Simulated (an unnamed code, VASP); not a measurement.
## TaRu: VASP beside the unnamed code

```
Ta Ru
1.0
     3.12299    0.00000    0.00000
     0.00000    3.12299    0.00000
     0.00000    0.00000    3.12299
Ta Ru
1 1
Direct
  0.50000 0.50000 0.50000
  0.00000 0.00000 0.00000
```

Alike in both runs: task single point; functional r2SCAN; k mesh 14 × 14 × 14; occupations gaussian, width 0.1 eV; no spin polarisation.

|  | VASP | unnamed code |
| --- | --- | --- |
| version | VASP 6.6.1 | unnamed code |
| potentials or method | VASP PAW PBE potentials, release 64 (Ta_sv_GW, Ru_sv) | scalar-relativistic, plane waves, PAW |
| plane-wave cutoff (eV) | 620 | 500 |
| valence electrons in the cell | 29 | 29 |

|  | VASP | unnamed code | unnamed code less VASP |
| --- | --- | --- | --- |
| gap on the k mesh at the Fermi level (eV) | none | none | - |
| pressure (GPa) | 8.3 | 8.6 | +0.33 |

VASP's potentials were made for PBE, not for r2SCAN. A gap of «none» marks a metal or a gap that the smearing closes.

Spin-orbit coupling is off throughout.

Cost of the runs:

- unnamed code: 9.7 s of wall time on 1 thread of an Intel Xeon Platinum 8488C (Sapphire Rapids), started by `dft run input.yaml --threads 1 --pin off --max-ram 2560MiB --backend cpu --events-out ev --progress --plain --runs-dir out`.

Each time is that of a single run on a shared host, so it is rough. A time includes anything else that the run computed. The unnamed code was a development build. These times show the scale of the cost.
